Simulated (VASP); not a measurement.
Wanted: the native input for a VASP 6.6.1 run.

| Property | Result |
| --- | --- |
| Task | electric field gradients |
| Functional | LDA |
| Potentials or basis | VASP PAW LDA potentials, release 64 (Si) |
| Cutoff | 400 eV |
| k mesh | 12 × 12 × 12 |
| Occupations | fermi-dirac, width 0.08 eV |
| Spin | no spin polarisation |
| Dipole correction | no |
| Further INCAR settings | ALGO = Normal; EDIFF = 1e-08; NBANDS = 11 |

The structure of Si lies in POSCAR:

```
Si
1.0
   -0.0271547000      2.7018926500      2.7018926500
    2.7018926500     -0.0271547000      2.7018926500
    2.7018926500      2.7018926500     -0.0271547000
Si
2
Direct
    0.5000000000      0.5000000000      0.5000000000
    0.7500000000      0.7500000000      0.7500000000
```

This cell differs from its parent crystal: equal xy, yz and zx shear strains of -1 %.

These files were run (other wordings do the same):

INCAR

```
SYSTEM = Si
ALGO = Normal
EDIFF = 1E-8
ENCUT = 400
GGA = CA
GGA_COMPAT = .FALSE.
ISIF = 2
ISMEAR = -1
LASPH = .TRUE.
LCHARG = .FALSE.
LEFG = .TRUE.
LREAL = .FALSE.
LWAVE = .FALSE.
NBANDS = 11
NELM = 120
PREC = Accurate
SIGMA = 0.08
```

KPOINTS

```
k-points
0
G
  12 12 12
  0 0 0
```

Potentials or basis: VASP PAW LDA potentials, release 64 (Si).

Command:

```sh
$ cat potpaw_LDA.64/Si/POTCAR > POTCAR
$ mpirun -np 1 vasp_std > vasp.out
```

It gave:

| Item | Value |
| --- | --- |
| Pressure | -1.4 GPa |
| Largest force | 0.170 eV/Å |
| Band gap on the k mesh | 0.45 eV (least direct gap 2.43 eV) |
| Largest electric field gradient by atom | Si -4.2 V/Å² |

Caveat: the cell differs from its parent crystal (equal xy, yz and zx shear strains of -1 %); without QUAD_EFG the Cq values of the log hold for a quadrupole moment of 1 mb, not for the nuclei.

Wall time 48 s on 1 thread of Intel(R) Xeon(R) Processor (Emerald Rapids), on a shared host, peak memory 0.16 GiB.
